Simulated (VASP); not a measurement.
# RbNaSn (P1) in VASP: a series of runs

Runs on RbNaSn. Level: PBE. Tasks: single point.

All numbers are computed with VASP 6.6.1; they aren't measurements. Logs are shortened: lines on timing, memory, paths and dates and some standing lists are left out, and cuts for length are marked.

## Step 1: The cell of the first run

The typed cell holds 6 atoms: a = 4.763 Å, b = 4.851 Å, c = 7.791 Å, α = 88.18°, β = 87.76°, γ = 92.42°.

## Step 2: Single point, PBE

Contents of INCAR:

```
SYSTEM = RbNaSn
PREC     = Accurate       ! precision mode
ENCUT    = 400            ! plane-wave cutoff, eV
EDIFF    = 1E-6           ! SCF threshold, eV
ISMEAR   = -1             ! smearing method
SIGMA    = 0.1            ! smearing width, eV
LREAL    = .False.        ! projectors in reciprocal space
LASPH    = .True.         ! aspherical terms in the spheres
NELM     = 120            ! most SCF steps
ALGO     = Normal         ! electronic algorithm
ISIF     = 2              ! what is computed and relaxed
LWAVE    = .False.        ! write WAVECAR
LCHARG   = .False.        ! write CHGCAR
GGA      = PE             ! functional
NBANDS   = 39             ! bands
GGA_COMPAT= .False.
```

Contents of KPOINTS:

```
Automatic mesh
0
Gamma
  3 3 2
  0 0 0
```

Contents of POSCAR:

```
RbNaSn
1.0
    4.7609730000     -0.1022370000      0.0947500000
   -0.1022370000      4.8495090000      0.0781240000
    0.1525160000      0.1257540000      7.7884410000
Rb Na Sn
2 2 2
Direct
    1.0001770933      0.4773821553      0.6734898829
    0.5118971616      0.9787156214      0.3720487277
   -0.0197903517      1.0048082805      1.0109491095
    0.5638276507      0.4973607776      0.9995505540
    0.0092634642      0.4965642490      0.2400740663
    0.4981667190      1.0051579023      0.7886649905
```

Potentials or basis: VASP PAW PBE potentials, release 64 (Rb_sv, Na_pv, Sn_d).

Launch:

```sh
> cat potpaw_PBE.64/Rb_sv/POTCAR potpaw_PBE.64/Na_pv/POTCAR potpaw_PBE.64/Sn_d/POTCAR > POTCAR
> mpirun -np 1 vasp_std > vasp.out
```

OUTCAR:

```text
SYSTEM = RbNaSn
   PREC = Accurate
   ENCUT = 400
   EDIFF = 1E-6
   ISMEAR = -1
   LREAL = .False.
   LASPH = .True.
   NELM = 120
   ISIF = 2
   GGA = PE

 ion  position               nearest neighbor table
   1  0.000  0.477  0.673-   4 3.23   6 3.32   5 3.37   3 3.43   6 3.49   6 3.58   6 3.68   3 3.73
                             4 3.77   2 4.01   2 4.13   2 4.17   2 4.21   5 4.42
   2  0.512  0.979  0.372-   6 3.25   5 3.48   5 3.48   3 3.52   5 3.55   5 3.69   4 3.77   4 3.79
                             3 3.86   1 4.01   1 4.13   1 4.17   1 4.21   6 4.55
   3  0.980  0.005  0.011-   6 2.93   6 2.96   5 3.01   5 3.03   1 3.43   2 3.52   1 3.73   2 3.86

   4  0.564  0.497  1.000-   5 2.89   6 2.95   6 2.95   5 3.18   1 3.23   1 3.77   2 3.77   2 3.79

   5  0.009  0.497  0.240-   4 2.89   3 3.01   3 3.03   4 3.18   1 3.37   2 3.48   2 3.48   2 3.55
                             2 3.69   1 4.42
   6  0.498  0.005  0.789-   3 2.93   4 2.95   4 2.95   3 2.96   2 3.25   1 3.32   1 3.49   1 3.58
                             1 3.68   2 4.55

  LATTYP: Found a triclinic cell.
 ALAT       =     6.6535928625
 B/A-ratio  =     0.7291121883
 C/A-ratio  =     1.3961048685
 COS(alpha) =     0.0050500290
 COS(beta)  =     0.3942189578
 COS(gamma) =     0.6989013890

  Lattice vectors:

 A1 = (   4.6587360000,   4.7472720000,   0.1728740000)
 A2 = (  -0.1022370000,   4.8495090000,   0.0781240000)
 A3 = (   4.9134890000,   0.0235170000,   7.8831910000)

Analysis of symmetry for initial positions (statically):
=====================================================================
 Subroutine PRICEL returns:
 Original cell was already a primitive cell.

 Routine SETGRP: Setting up the symmetry group for a
 triclinic supercell.

 Subroutine GETGRP returns: Found  1 space group operations
 (whereof  1 operations were pure point group operations)
 out of a pool of  2 trial point group operations.

The static configuration has the point symmetry C_1 .

Analysis of symmetry for dynamics (positions and initial velocities):
=====================================================================
 Subroutine PRICEL returns:
 Original cell was already a primitive cell.

 Routine SETGRP: Setting up the symmetry group for a
 triclinic supercell.

 Subroutine GETGRP returns: Found  1 space group operations
 (whereof  1 operations were pure point group operations)
 out of a pool of  2 trial point group operations.
[... 93 lines left out ...]
   NELM   =    120;   NELMIN=  2; NELMDL= -5     # of ELM steps
   EDIFF  = 0.1E-05   stopping-criterion for ELM
   LREAL  =      F    real-space projection
   EDIFFG = 0.1E-04   stopping-criterion for IOM
   NSW    =      0    number of steps for IOM
   IBRION =     -1    ionic relax: 0-MD 1-quasi-New 2-CG
   NFREE  =      0    steps in history (QN), initial steepest desc. (CG)
   ISIF   =      2    stress and relaxation
   ISYM   =      2    0-nonsym 1-usesym 2-fastsym
   POTIM  = 0.5000    time-step for ionic-motion
   TEBEG  =    0.0;   TEEND  =   0.0 temperature during run
   PSTRESS=    0.0 pullay stress
   NELECT =      60.0000    total number of electrons
   NUPDOWN=      -1.0000    fix difference up-down
   EMIN   =  10.00;   EMAX   =-10.00  energy-range for DOS
   EFERMI =   0.00;   METHOD = LEGACY
   ISMEAR =    -1;   SIGMA  =   0.10  broadening in eV -4-tet -1-fermi 0-gaus
   EFERMI_NEDOS =   21; number of points for ismear=-14 and -15
   IALGO  =     38    algorithm
   IMIX   =      4    mixing-type and parameters
     AMIX     =   0.40;   BMIX     =  1.00
     AMIX_MAG =   1.60;   BMIX_MAG =  1.00
  volume/ion in A,a.u.               =      29.94       202.02
  Fermi-wavevector in a.u.,A,eV,Ry     =   1.135897  2.146534 17.555076  1.290262
  Thomas-Fermi vector in A             =   2.272602
   LORBIT       =      0    0 simple, 1 ext, 2 COOP (PROOUT), +10 PAW based schemes
   GGA     = PE    functional components
   LHFCALC =     F    Hartree Fock is set to
   AEXX    =    0.0000 exact exchange contribution
   IVDW    =     0    specifies the selected vdW correction
   LEPSILON=     F    determine dielectric tensor
   LRPA    =     F    only Hartree local field effects (RPA)
 non-spin polarized calculation
  energy-cutoff  :      400.00
  volume of cell :      179.62
 maximum number of plane-waves:      3280
   NGX = 15   NGY = 15   NGZ = 25

 number of electron      59.9999995 magnetization

 Free energy of the ion-electron system (eV)
  ---------------------------------------------------
  ext. energy  EPLUGINS =         0.00000000
  ---------------------------------------------------
  free energy    TOTEN  =       -10.65271167 eV

  energy without entropy =      -10.46229810  energy(sigma->0) =      -10.55750488

 E-fermi :   3.2165     XC(G=0):  -8.5825

 val. band max:        3.2106354052   @ k =   0.3333   0.3333   0.0000
 cond. band min:       3.2177990192   @ k =   0.3333   0.0000   0.5000
 fundamental gap:      0.0071636140
 Fermi energy:         3.2165189729

 k-point     1 :       0.0000    0.0000    0.0000
  band No.  band energies     occupation
      1     -24.0560      2.00000
      2     -23.9966      2.00000
      3     -20.7970      2.00000
      4     -20.7803      2.00000
      5     -20.7630      2.00000
      6     -20.7376      2.00000
[... 409 lines left out ...]
     38       8.4465      0.00000
     39       8.9673      0.00000

------------------------ aborting loop because EDIFF is reached ----------------------------------------

  FORCE on cell =-STRESS in cart. coord.  units (eV):
  Direction    XX          YY          ZZ          XY          YZ          ZX
  --------------------------------------------------------------------------------------
  -------------------------------------------------------------------------------------
  Total        7.6223751      8.5859002     11.6765450      0.6203991      0.0584166      0.6029953
  in kB       67.9895020     76.5838820    104.1515887      5.5337905      0.5210602      5.3785529
  external PRESSURE =      82.9083242 kB  Pullay stress =       0.0000000 kB

 VOLUME and BASIS-vectors are now :
 -----------------------------------------------------------------------------
  energy-cutoff  :      400.00
  volume of cell :      179.62
      direct lattice vectors                 reciprocal lattice vectors
     4.760973000 -0.102237000  0.094750000     0.210221090  0.004499354 -0.004189271
    -0.102237000  4.849509000  0.078124000     0.004499354  0.206356393 -0.003419987
     0.152516000  0.125754000  7.788441000    -0.002602569 -0.002124649  0.128480670

 POSITION                                       TOTAL-FORCE (eV/Angst)
 -----------------------------------------------------------------------------------
      0.05475      2.39974      5.28275         0.310379      0.421769     -0.334018
      2.39381      4.74074      3.02264        -0.178092      0.040971     -0.162588
      4.66793     -0.07552      0.17853         0.326571     -0.028047      0.245498
      2.78597      2.48001      7.87722        -0.661811      0.011667      0.198366
      0.02995      2.43734      1.90947         0.541257     -0.067707     -0.087925
      2.49151      0.07326      6.19007        -0.338304     -0.378653      0.140668
 -----------------------------------------------------------------------------------
    total drift:                               -0.000541      0.000072      0.000004

  FREE ENERGIE OF THE ION-ELECTRON SYSTEM (eV)
  ---------------------------------------------------
  free  energy   TOTEN  =       -10.6527116688 eV

  energy  without entropy=      -10.4622980972  energy(sigma->0) =      -10.55750488
```

stdout:

```text
POSCAR found type information on POSCAR RbNaSn
 POSCAR found :  3 types and       6 ions
 scaLAPACK will be used
 LDA part: xc-table for (Slater+PW92), standard interpolation
 POSCAR, INCAR and KPOINTS ok, starting setup
 FFT: planning ... GRIDC
 FFT: planning ... GRID_SOFT
 FFT: planning ... GRID
 WAVECAR not read
 entering main loop
```

It took 44 s on 1 thread of Intel Xeon 8481C, shared host; peak memory 0.24 GiB.

Results:

```yaml
Free_energy: -10.6527 eV
Pressure: 8.3 GPa
Largest_force: 0.691 eV/Å
Band_gap_on_the_k_mesh: zero (bands 30 and 31 overlap by 0.72 eV)
```

Forces in eV/Å, atoms in the order of the input:
```
Rb   0.310  0.422 -0.334
Rb  -0.178  0.041 -0.163
Na   0.327 -0.028  0.245
Na  -0.662  0.012  0.198
Sn   0.541 -0.068 -0.088
Sn  -0.338 -0.379  0.141
```

Caveat: the k points lie up to 0.44 Å⁻¹ apart, too coarse for converged energies and pressures of a metal; spin-orbit coupling is left out, which moves the levels of the heavy elements.

## Step 3: Single point, PBE

Contents of INCAR:

```
SYSTEM = RbNaSn
ALGO = Normal ; EDIFF = 1E-6
ENCUT = 400 ; GGA = PE
GGA_COMPAT = .False. ; ISIF = 2
ISMEAR = -1 ; LASPH = .True.
LCHARG = .False. ; LREAL = .False.
LWAVE = .False. ; NBANDS = 39
NELM = 120 ; PREC = Accurate
SIGMA = 0.1
```

Contents of KPOINTS:

```
k-points
0
Gamma
  3 3 2
  0 0 0
```

Contents of POSCAR:

```
RbNaSn
1.0
    4.7609730000     -0.1022370000      0.0947500000
   -0.1022370000      4.8495090000      0.0781240000
    0.1525160000      0.1257540000      7.7884410000
Rb Na Sn
2 2 2
Direct
    0.9907288155      0.4764857629      0.6764885901
    0.5175545286      0.9807519955      0.3700923509
   -0.0003175945      0.9905114516      0.9930366521
    0.5584327869      0.4907950118      0.9909320266
    0.0074017637      0.4938896828      0.2408613027
    0.5016209758      1.0049058704      0.7952125652
```

Potentials or basis: VASP PAW PBE potentials, release 64 (Rb_sv, Na_pv, Sn_d).

Launch:

```sh
> cat potpaw_PBE.64/Rb_sv/POTCAR potpaw_PBE.64/Na_pv/POTCAR potpaw_PBE.64/Sn_d/POTCAR > POTCAR
> mpirun -np 1 vasp_std > vasp.out
```

OUTCAR:

```text
SYSTEM = RbNaSn
   EDIFF = 1E-6
   ENCUT = 400
   GGA = PE
   ISIF = 2
   ISMEAR = -1
   LASPH = .True.
   LREAL = .False.
   NELM = 120
   PREC = Accurate

 ion  position               nearest neighbor table
   1  0.991  0.476  0.676-   4 3.14   6 3.28   3 3.36   5 3.39   6 3.54   3 3.56   6 3.63   6 3.65
                             4 3.72   2 4.08   2 4.11   2 4.16   2 4.26   5 4.40
   2  0.518  0.981  0.370-   6 3.32   5 3.44   5 3.51   5 3.53   3 3.66   5 3.70   4 3.79   4 3.85
                             3 3.91   1 4.08   1 4.11   1 4.16   1 4.26   6 4.48
[... 622 lines left out ...]
  Total        8.5158704      8.9481951     11.1514822      0.7215351     -0.0900089     -0.1055121
  in kB       75.9592353     79.8154534     99.4681719      6.4358960     -0.8028552     -0.9411393
  external PRESSURE =      85.0809535 kB  Pullay stress =       0.0000000 kB

 VOLUME and BASIS-vectors are now :
 -----------------------------------------------------------------------------
  energy-cutoff  :      400.00
  volume of cell :      179.62
      direct lattice vectors                 reciprocal lattice vectors
     4.760973000 -0.102237000  0.094750000     0.210221090  0.004499354 -0.004189271
    -0.102237000  4.849509000  0.078124000     0.004499354  0.206356393 -0.003419987
     0.152516000  0.125754000  7.788441000    -0.002602569 -0.002124649  0.128480670

 POSITION                                       TOTAL-FORCE (eV/Angst)
 -----------------------------------------------------------------------------------
      4.77129      2.29450      5.39989         0.471196      0.445111     -0.485134
      2.42024      4.74979      3.00810        -0.230092     -0.009076     -0.068199
      4.80965      4.82617      7.90631         0.015681      0.071630      0.711443
      2.75964      2.44764      7.80907        -0.531675      0.102417      0.536726
      0.02148      2.42465      1.91522         0.508289     -0.108527     -0.305492
      2.50899      0.07251      6.24138        -0.233399     -0.501554     -0.389344
 -----------------------------------------------------------------------------------
    total drift:                                0.001720     -0.001562      0.001207

  FREE ENERGIE OF THE ION-ELECTRON SYSTEM (eV)
  ---------------------------------------------------
  free  energy   TOTEN  =       -10.5432963642 eV

  energy  without entropy=      -10.3437482871  energy(sigma->0) =      -10.44352233
```

OSZICAR:

```text
N       E                     dE             d eps       ncg     rms          rms(c)
DAV:   1     0.587764952527E+03    0.58776E+03   -0.25278E+04   794   0.158E+03
DAV:   2     0.626037140774E+02   -0.52516E+03   -0.50929E+03   804   0.455E+02
DAV:   3    -0.747149260483E+01   -0.70075E+02   -0.69261E+02  1038   0.168E+02
DAV:   4    -0.107212806314E+02   -0.32498E+01   -0.32338E+01  1000   0.368E+01
DAV:   5    -0.108900046765E+02   -0.16872E+00   -0.16864E+00  1291   0.656E+00    0.685E+00
DAV:   6    -0.106304514708E+02    0.25955E+00   -0.15159E+00  1000   0.325E+00    0.459E+00
DAV:   7    -0.105595961834E+02    0.70855E-01   -0.83045E-01  1019   0.258E+00    0.289E+00
DAV:   8    -0.105439114740E+02    0.15685E-01   -0.21139E-01   923   0.178E+00    0.635E-01
DAV:   9    -0.105435629004E+02    0.34857E-03   -0.43138E-02   972   0.122E+00    0.218E-01
DAV:  10    -0.105432135369E+02    0.34936E-03   -0.51194E-03   984   0.325E-01    0.117E-01
DAV:  11    -0.105432803111E+02   -0.66774E-04   -0.84070E-04  1041   0.185E-01    0.355E-02
DAV:  12    -0.105432922413E+02   -0.11930E-04   -0.75908E-05   960   0.618E-02    0.101E-02
DAV:  13    -0.105432964480E+02   -0.42067E-05   -0.11754E-05   889   0.177E-02    0.561E-03
DAV:  14    -0.105432963642E+02    0.83728E-07   -0.15248E-06   680   0.797E-03
   1 F= -.10543296E+02 E0= -.10443522E+02  d E =-.199548E+00
```

stdout:

```text
POSCAR found type information on POSCAR RbNaSn
 POSCAR found :  3 types and       6 ions
 scaLAPACK will be used
 LDA part: xc-table for (Slater+PW92), standard interpolation
 POSCAR, INCAR and KPOINTS ok, starting setup
 FFT: planning ... GRIDC
 FFT: planning ... GRID_SOFT
 FFT: planning ... GRID
 WAVECAR not read
 entering main loop
```

It took 39 s on 1 thread of Intel Xeon 8481C, shared host; peak memory 0.24 GiB.

Results:

* Free energy: -10.5433 eV
* Pressure: 8.5 GPa
* Largest force: 0.810 eV/Å
* Band gap on the k mesh: zero (bands 30 and 31 overlap by 0.70 eV)

Forces on the atoms (eV/Å):
```
Rb   0.471  0.445 -0.485
Rb  -0.230 -0.009 -0.068
Na   0.016  0.072  0.711
Na  -0.532  0.102  0.537
Sn   0.508 -0.109 -0.305
Sn  -0.233 -0.502 -0.389
```

Caveat: the k points lie up to 0.44 Å⁻¹ apart, too coarse for converged energies and pressures of a metal; spin-orbit coupling is left out, which moves the levels of the heavy elements.

## Step 4: Single point, PBE

Contents of INCAR:

```
SYSTEM = RbNaSn
  PREC = Accurate
  ENCUT = 400
  EDIFF = 1E-6
  ISMEAR = -1
  SIGMA = 0.1
  LREAL = .FALSE.
  LASPH = .TRUE.
  NELM = 120
  ALGO = Normal
  ISIF = 2
  LWAVE = .FALSE.
  LCHARG = .FALSE.
  GGA = PE
  NBANDS = 39
  GGA_COMPAT = .FALSE.
```

Contents of KPOINTS:

```
Automatic mesh
0
G
  3 3 2
  0 0 0
```

Contents of POSCAR:

```
RbNaSn
1.0
    4.7609730000     -0.1022370000      0.0947500000
   -0.1022370000      4.8495090000      0.0781240000
    0.1525160000      0.1257540000      7.7884410000
Rb Na Sn
2 2 2
Direct
    0.9852209408      0.4769684107      0.6781289909
    0.5189981772      0.9835022230      0.3653715545
    0.0193127911      0.9819016034      0.9787825358
    0.5399573667      0.4892027124      0.9791311980
    0.0130734632      0.4892728174      0.2416754957
    0.5014958755      1.0024062915      0.8014941985
```

Potentials or basis: VASP PAW PBE potentials, release 64 (Rb_sv, Na_pv, Sn_d).

Launch:

```sh
> cat potpaw_PBE.64/Rb_sv/POTCAR potpaw_PBE.64/Na_pv/POTCAR potpaw_PBE.64/Sn_d/POTCAR > POTCAR
> mpirun -np 1 vasp_std > vasp.out
```

OUTCAR:

```text
SYSTEM = RbNaSn
   PREC = Accurate
   ENCUT = 400
   EDIFF = 1E-6
   ISMEAR = -1
   LREAL = .FALSE.
   LASPH = .TRUE.
   NELM = 120
   ISIF = 2
   GGA = PE

 ion  position               nearest neighbor table
   1  0.985  0.477  0.678-   4 3.10   6 3.28   3 3.31   5 3.40   3 3.45   6 3.58   4 3.60   6 3.63
                             6 3.64   2 4.12   2 4.13   2 4.17   2 4.30   5 4.40
   2  0.519  0.984  0.365-   6 3.40   5 3.42   5 3.51   5 3.56   5 3.64   3 3.77   4 3.82   4 3.91
                             3 3.91   1 4.12   1 4.13   1 4.17   1 4.30   6 4.40
[... 621 lines left out ...]
  -------------------------------------------------------------------------------------
  Total        9.5933670      9.8401123     10.4290783      0.7237795     -0.1613235     -1.0744600
  in kB       85.5702103     87.7711115     93.0245271      6.4559154     -1.4389615     -9.5838892
  external PRESSURE =      88.7886163 kB  Pullay stress =       0.0000000 kB

 VOLUME and BASIS-vectors are now :
 -----------------------------------------------------------------------------
  energy-cutoff  :      400.00
  volume of cell :      179.62
      direct lattice vectors                 reciprocal lattice vectors
     4.760973000 -0.102237000  0.094750000     0.210221090  0.004499354 -0.004189271
    -0.102237000  4.849509000  0.078124000     0.004499354  0.206356393 -0.003419987
     0.152516000  0.125754000  7.788441000    -0.002602569 -0.002124649  0.128480670

 POSITION                                       TOTAL-FORCE (eV/Angst)
 -----------------------------------------------------------------------------------
      4.74527      2.29761      5.41218         0.483557      0.405812     -0.582816
      2.42611      4.76239      2.97169        -0.175384     -0.061258      0.051840
      0.14084      4.88285      7.70173        -0.634715      0.070137      1.143017
      2.67004      2.44032      7.71529        -0.212908      0.118732      0.930907
      0.04908      2.40179      1.92174         0.281758     -0.055904     -0.557656
      2.50960      0.06119      6.29010         0.257692     -0.477519     -0.985292
 -----------------------------------------------------------------------------------
    total drift:                               -0.000173     -0.001634     -0.002003

  FREE ENERGIE OF THE ION-ELECTRON SYSTEM (eV)
  ---------------------------------------------------
  free  energy   TOTEN  =       -10.3374245717 eV

  energy  without entropy=      -10.1304138718  energy(sigma->0) =      -10.23391922
```

It took 45 s on 1 thread of Intel Xeon 8481C, shared host; peak memory 0.24 GiB.

Results:

```yaml
Free_energy: -10.3374 eV
Pressure: 8.9 GPa
Largest_force: 1.309 eV/Å
Band_gap_on_the_k_mesh: zero (bands 30 and 31 overlap by 0.69 eV)
```

Forces in eV/Å, atoms in the order of the input:
```
Rb   0.484  0.406 -0.583
Rb  -0.175 -0.061  0.052
Na  -0.635  0.070  1.143
Na  -0.213  0.119  0.931
Sn   0.282 -0.056 -0.558
Sn   0.258 -0.478 -0.985
```

Caveat: the k points lie up to 0.44 Å⁻¹ apart, too coarse for converged energies and pressures of a metal; spin-orbit coupling is left out, which moves the levels of the heavy elements; forces of over 1 eV/Å act on the atoms, so gaps and moduli don't describe the material at rest.

## Step 5: Overview

| cell | gap on the mesh (eV) | pressure (GPa) | largest force (eV/Å) |
| --- | --- | --- | --- |
| as given, atomic positions A | none | 8.3 | 0.69 |
| as given, atomic positions B | none | 8.5 | 0.81 |
| as given, atomic positions C | none | 8.9 | 1.31 |

Alike in all rows: task single point; level PBE; potentials or basis VASP PAW PBE potentials, release 64 (Rb_sv, Na_pv, Sn_d); no spin polarisation; k mesh 3 × 3 × 2; cutoff (eV) 400; smearing fermi-dirac 0.1 eV.

Caveats: all runs use coarse meshes; spin-orbit coupling is left out, which moves the levels of the heavy elements; forces of over 1 eV/Å act on the atoms, so gaps and moduli don't describe the material at rest (at least some runs).

Absolute energies hang on the potentials; compare differences alone.

The gap in the log of VASP goes by the Fermi energy; the results here count the filled bands.